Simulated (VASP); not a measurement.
Write the native input for VASP 6.6.1 that does the following.

| Property | Result |
| --- | --- |
| Task | relaxation of cell and atoms |
| Functional | r2SCAN |
| Potentials or basis | VASP PAW PBE potentials, release 64 (Nb_sv) |
| Cutoff | 600 eV |
| k mesh | 20 × 20 × 20 |
| Occupations | gaussian, width 0.1 eV |
| Spin | no spin polarisation |
| Dipole correction | no |
| Further INCAR settings | ALGO = Normal; EDIFF = 1e-06; IBRION = 2; EDIFFG = -0.01; NSW = 100; ISIF = 3 |

The system is Nb.

```
CELL_PARAMETERS angstrom
2.72891 0.00000 0.00000
0.00000 2.72891 0.00000
0.00000 0.00000 2.72891
ATOMIC_POSITIONS crystal
Nb 0.00000 0.00000 0.00000
```

This isn't the form of Nb at room conditions, which is bcc.

One way to write it, as run:

POSCAR

```
Nb
1.0
    2.7289125946      0.0000000000      0.0000000000
    0.0000000000      2.7289125946      0.0000000000
    0.0000000000      0.0000000000      2.7289125946
Nb
1
Direct
    0.0000000000      0.0000000000      0.0000000000
```

INCAR.step1

```
PREC = Accurate
ENCUT = 600
ISMEAR = 0
SIGMA = 0.1
LREAL = False
LASPH = True
NELM = 100
GGA = PE
ALGO = Normal
EDIFF = 1E-4
LWAVE = True
LCHARG = False
```

INCAR.step2

```
PREC = Accurate
ENCUT = 600
EDIFF = 1E-6
ISMEAR = 0
SIGMA = 0.1
LREAL = False
LASPH = True
NELM = 100
ALGO = Normal
ISIF = 3
LWAVE = False
LCHARG = False
METAGGA = R2SCAN
LMIXTAU = True
IBRION = 2
NSW = 100
EDIFFG = -0.01
ISTART = 1
```

KPOINTS

```
Automatic mesh
0
Gamma
  20 20 20
```

Potentials or basis: VASP PAW PBE potentials, release 64 (Nb_sv).

Run with:

```console
$ cat potpaw_PBE.64/Nb_sv/POTCAR > POTCAR
$ cp INCAR.step1 INCAR
$ mpirun -np 1 vasp_std > vasp.out
$ cp INCAR.step2 INCAR
$ mpirun -np 1 vasp_std > vasp.out
```

Results of the run:

* Relaxed volume: 19.92 Å³/atom
* Relaxed cell: a = 2.711 Å, b = 2.711 Å, c = 2.711 Å, α = 90.00°, β = 90.00°, γ = 90.00°
* Space group after relaxing (to 0.1 Å): Pm-3m (No. 221)
* Energy gained by relaxing: 3.2 meV/atom
* Ionic steps: 3
* Pressure after relaxing: 0.0 GPa
* Band gap on the k mesh: zero (an odd number of electrons rules out a gap without spin polarisation)

Caveat: the PAW data sets were made with another functional, which shifts forces and pressure a little.

It took 5.8 min on 1 thread of AMD EPYC 9R45 96-Core Processor (Zen 5) (shared host), peak memory 0.18 GiB.
